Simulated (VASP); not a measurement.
# AlC (Fm-3m) in VASP: further runs, part 2 of 2

VASP 6.6.1. The steps go on from the part before.

### Step 3. Relaxation of cell and atoms, PBE

This run uses another cell than the first one, of 11.51 Å³/atom.

Contents of INCAR:

```
ALGO     = Normal         # electronic algorithm
EDIFF    = 1E-7           # SCF threshold, eV
EDIFFG   = -0.08          # ionic threshold
ENCUT    = 600            # plane-wave cutoff, eV
GGA      = PE             # functional
GGA_COMPAT= F            
IBRION   = 2              # ionic algorithm
ISIF     = 3              # what is computed and relaxed
ISMEAR   = 0              # smearing method
LASPH    = T              # aspherical terms in the spheres
LCHARG   = F              # write CHGCAR
LREAL    = F              # projectors in reciprocal space
LWAVE    = F              # write WAVECAR
NELM     = 120            # most SCF steps
NELMIN   = 4            
NSW      = 36             # ionic steps
PREC     = Accurate       # precision mode
SIGMA    = 0.2            # smearing width, eV
```

Contents of KPOINTS:

```
k-points
0
Gamma
  7 7 7
```

Contents of POSCAR:

```
AlC
1.0
    0.0000000000      2.2577809800      2.2577809800
    2.2577809800      0.0000000000      2.2577809800
    2.2577809800      2.2577809800      0.0000000000
Al C
1 1
Direct
    0.5000000000      0.5000000000      0.5000000000
    0.0000000000      0.0000000000      0.0000000000
```

Potentials or basis: VASP PAW PBE potentials, release 64 (Al, C).

The run is started by

```sh
cat potpaw_PBE.64/Al/POTCAR potpaw_PBE.64/C/POTCAR > POTCAR
mpirun -np 1 vasp_std > vasp.out
```

OUTCAR:

```text
EDIFF = 1E-7
   EDIFFG = -0.08
   ENCUT = 600
   GGA = PE
   IBRION = 2
   ISIF = 3
   ISMEAR = 0
   LASPH = T
   LREAL = F
   NELM = 120
   NELMIN = 4
   NSW = 36
   PREC = Accurate

 ion  position               nearest neighbor table
   1  0.500  0.500  0.500-   2 2.26   2 2.26   2 2.26   2 2.26   2 2.26   2 2.26
   2  0.000  0.000  0.000-   1 2.26   1 2.26   1 2.26   1 2.26   1 2.26   1 2.26

  LATTYP: Found a face centered cubic cell.
 ALAT       =     4.5155619600

  Lattice vectors:

 A1 = (   0.0000000000,   2.2577809800,   2.2577809800)
 A2 = (   2.2577809800,   0.0000000000,   2.2577809800)
 A3 = (   2.2577809800,   2.2577809800,   0.0000000000)

Analysis of symmetry for initial positions (statically):
=====================================================================
 Subroutine PRICEL returns:
 Original cell was already a primitive cell.

 Routine SETGRP: Setting up the symmetry group for a
 face centered cubic supercell.

 Subroutine GETGRP returns: Found 48 space group operations
 (whereof 48 operations were pure point group operations)
 out of a pool of 48 trial point group operations.

The static configuration has the point symmetry O_h .

Analysis of symmetry for dynamics (positions and initial velocities):
=====================================================================
 Subroutine PRICEL returns:
 Original cell was already a primitive cell.

 Routine SETGRP: Setting up the symmetry group for a
 face centered cubic supercell.

 Subroutine GETGRP returns: Found 48 space group operations
 (whereof 48 operations were pure point group operations)
 out of a pool of 48 trial point group operations.

The dynamic configuration has the point symmetry O_h .

 Subroutine INISYM returns: Found 48 space group operations
 (whereof 48 operations are pure point group operations),
 and found     1 'primitive' translations

----------------------------------------------------------------------------------------

                                     Primitive cell

  volume of cell :      23.0184

  direct lattice vectors                    reciprocal lattice vectors
     0.000000000  2.257780980  2.257780980    -0.221456379  0.221456379  0.221456379
     2.257780980  0.000000000  2.257780980     0.221456379 -0.221456379  0.221456379
     2.257780980  2.257780980  0.000000000     0.221456379  0.221456379 -0.221456379

  length of vectors
     3.192984483  3.192984483  3.192984483     0.383573700  0.383573700  0.383573700

  position of ions in fractional coordinates (direct lattice)
     0.500000000  0.500000000  0.500000000
     0.000000000  0.000000000  0.000000000

  ion indices of the primitive-cell ions
   primitive index   ion index
                 1           1
                 2           2

----------------------------------------------------------------------------------------

 KPOINTS: k-points

Automatic generation of k-mesh.
 Grid dimensions read from file:
 generate k-points for:    7    7    7

 Generating k-lattice:

  Cartesian coordinates                     Fractional coordinates (reciprocal lattice)
    -0.031636626  0.031636626  0.031636626     0.142857143  0.000000000  0.000000000
     0.031636626 -0.031636626  0.031636626     0.000000000  0.142857143  0.000000000
     0.031636626  0.031636626 -0.031636626     0.000000000  0.000000000  0.142857143

  Length of vectors
     0.054796243  0.054796243  0.054796243

  Shift w.r.t. Gamma in fractional coordinates (k-lattice)
     0.000000000  0.000000000  0.000000000

 Subroutine IBZKPT returns following result:
 ===========================================

 Found     20 irreducible k-points:

 Following reciprocal coordinates:
            Coordinates               Weight
  0.000000  0.000000  0.000000      1.000000
  0.142857  0.000000  0.000000      8.000000
  0.285714  0.000000  0.000000      8.000000
  0.428571  0.000000  0.000000      8.000000
  0.142857  0.142857  0.000000      6.000000
  0.285714  0.142857  0.000000     24.000000
[... 12 lines left out ...]
 -0.428571  0.428571  0.142857     24.000000
 -0.285714  0.428571  0.142857     24.000000
   k-points           NKPTS =     20   k-points in BZ     NKDIM =     20   number of bands    NBANDS=      7
   number of dos      NEDOS =    301   number of ions     NIONS =      2
   total plane-waves  NPLWV =  21952
   dimension x,y,z NGX =    28 NGY =   28 NGZ =   28
   dimension x,y,z NGXF=    56 NGYF=   56 NGZF=   56
   ions per type =               1   1
   NGX,Y,Z   is equivalent  to a cutoff of  14.58, 14.58, 14.58 a.u.
   NGXF,Y,Z  is equivalent  to a cutoff of  29.16, 29.16, 29.16 a.u.
 SYSTEM =  unknown system
   PREC   = accura    normal or accurate (medium, high low for compatibility)
   ISTART =      0    job   : 0-new  1-cont  2-samecut
   ICHARG =      2    charge: 1-file 2-atom 10-const
   ISPIN  =      1    spin polarized calculation?
   LNONCOLLINEAR =      F non collinear calculations
   LSORBIT =      F    spin-orbit coupling
   LASPH  =      T    aspherical Exc in radial PAW
   ENCUT  =  600.0 eV  44.10 Ry    6.64 a.u.   6.38  6.38  6.38*2*pi/ulx,y,z
   NELM   =    120;   NELMIN=  4; NELMDL= -5     # of ELM steps
   EDIFF  = 0.1E-06   stopping-criterion for ELM
   LREAL  =      F    real-space projection
   EDIFFG = -.8E-01   stopping-criterion for IOM
   NSW    =     36    number of steps for IOM
   IBRION =      2    ionic relax: 0-MD 1-quasi-New 2-CG
   NFREE  =      1    steps in history (QN), initial steepest desc. (CG)
   ISIF   =      3    stress and relaxation
   ISYM   =      2    0-nonsym 1-usesym 2-fastsym
   POTIM  = 0.5000    time-step for ionic-motion
   TEBEG  =    0.0;   TEEND  =   0.0 temperature during run
   PSTRESS=    0.0 pullay stress
   NELECT =       7.0000    total number of electrons
   NUPDOWN=      -1.0000    fix difference up-down
   EMIN   =  10.00;   EMAX   =-10.00  energy-range for DOS
   EFERMI =   0.00;   METHOD = LEGACY
   ISMEAR =     0;   SIGMA  =   0.20  broadening in eV -4-tet -1-fermi 0-gaus
   EFERMI_NEDOS =   21; number of points for ismear=-14 and -15
   IALGO  =     38    algorithm
   IMIX   =      4    mixing-type and parameters
     AMIX     =   0.40;   BMIX     =  1.00
     AMIX_MAG =   1.60;   BMIX_MAG =  1.00
  volume/ion in A,a.u.               =      11.51        77.67
  Fermi-wavevector in a.u.,A,eV,Ry     =   1.100903  2.080405 16.490088  1.211987
  Thomas-Fermi vector in A             =   2.237322
   LORBIT       =      0    0 simple, 1 ext, 2 COOP (PROOUT), +10 PAW based schemes
   GGA     = PE    functional components
   LHFCALC =     F    Hartree Fock is set to
   AEXX    =    0.0000 exact exchange contribution
   IVDW    =     0    specifies the selected vdW correction
   LEPSILON=     F    determine dielectric tensor
   LRPA    =     F    only Hartree local field effects (RPA)
 conjugate gradient relaxation of ions
 non-spin polarized calculation
 Gauss-broadening in eV      SIGMA  =   0.20
  energy-cutoff  :      600.00
  volume of cell :       23.02
 maximum number of plane-waves:       779
 NGX is ok and might be reduce to    28
   NGX = 13   NGY = 13   NGZ = 13

--------------------------------------- Ionic step        1  -------------------------------------------

 number of electron       7.0000000 magnetization

 Free energy of the ion-electron system (eV)
  ---------------------------------------------------
  ext. energy  EPLUGINS =         0.00000000
  ---------------------------------------------------
  free energy    TOTEN  =       -11.70518618 eV

  energy without entropy =      -11.67397196  energy(sigma->0) =      -11.68957907

------------------------ aborting loop because EDIFF is reached ----------------------------------------

  FORCE on cell =-STRESS in cart. coord.  units (eV):
  Direction    XX          YY          ZZ          XY          YZ          ZX
  --------------------------------------------------------------------------------------
  -------------------------------------------------------------------------------------
  Total       -3.2320138     -3.2320138     -3.2320138      0.0000000      0.0000000     -0.0000000
  in kB     -224.9615854   -224.9615854   -224.9615854      0.0000000      0.0000000     -0.0000000
  external PRESSURE =    -224.9615854 kB  Pullay stress =       0.0000000 kB
[... 57 lines left out ...]
  energy  without entropy=      -11.9038891871  energy(sigma->0) =      -11.91669014

--------------------------------------- Ionic step        3  -------------------------------------------

 number of electron       7.0000000 magnetization

 Free energy of the ion-electron system (eV)
  ---------------------------------------------------
  ext. energy  EPLUGINS =         0.00000000
  ---------------------------------------------------
  free energy    TOTEN  =       -11.99606328 eV

  energy without entropy =      -11.96847233  energy(sigma->0) =      -11.98226780

 E-fermi :   8.3662     XC(G=0): -11.6286

 val. band max:        8.2833873831   @ k =  -0.2857   0.2857   0.0000
 cond. band min:       8.4482873034   @ k =   0.2857   0.1429   0.0000
 fundamental gap:      0.1648999203
 Fermi energy:         8.3661782547

 k-point     1 :       0.0000    0.0000    0.0000
  band No.  band energies     occupation
      1      -6.0550      2.00000
      2       9.8965      0.00000
      3       9.8965      0.00000
      4       9.8965      0.00000
      5      16.5730      0.00000
      6      19.3352      0.00000
      7      19.3352      0.00000
[... 217 lines left out ...]
  FREE ENERGIE OF THE ION-ELECTRON SYSTEM (eV)
  ---------------------------------------------------
  free  energy   TOTEN  =       -11.9960632771 eV

  energy  without entropy=      -11.9684723255  energy(sigma->0) =      -11.98226780

 reached required accuracy - stopping structural energy minimisation
```

Run time: 9.7 s. Hardware: 1 thread of Intel Xeon 8481C, shared host; peak memory 0.15 GiB.

Results:

- Free energy: -11.9961 eV
- Relaxed volume: 9.72 Å³/atom
- Relaxed cell: a = 3.018 Å, b = 3.018 Å, c = 3.018 Å, α = 60.00°, β = 60.00°, γ = 60.00°
- Space group after relaxing (to 0.1 Å): Fm-3m (No. 225)
- Energy gained by relaxing: 145.4 meV/atom
- Ionic steps: 3
- Pressure after relaxing: 0.0 GPa
- Band gap on the k mesh: zero (an odd number of electrons rules out a gap without spin polarisation)

The path:
| step | energy change (eV) | largest force (eV/Å) | pressure (GPa) | volume (Å³) |
| --- | --- | --- | --- | --- |
| 1 | 0.0000 | 0.0000 | -22.50 | 23.02 |
| 2 | -0.2243 | 0.0000 | 16.31 | 18.04 |
| 3 | -0.2909 | 0.0000 | -0.04 | 19.44 |

Final structure:
```cif
data_structure
_symmetry_space_group_name_H-M 'P 1'
_symmetry_Int_Tables_number 1
_cell_length_a 3.0182
_cell_length_b 3.0182
_cell_length_c 3.0182
_cell_angle_alpha 60.000
_cell_angle_beta 60.000
_cell_angle_gamma 60.000
_cell_volume 19.44
loop_
_atom_site_label
_atom_site_type_symbol
_atom_site_fract_x
_atom_site_fract_y
_atom_site_fract_z
_atom_site_occupancy
Al1 Al 0.50000 0.50000 0.50000 1
C1 C 0.00000 0.00000 0.00000 1
```

Caveat: the volume moved by over 15 % at a fixed basis, so the end points are rough; an odd number of electrons without spin polarisation forces a metal; a magnetic or distorted state may lie lower.

The gap in the log of VASP goes by the Fermi energy; the results here count the filled bands.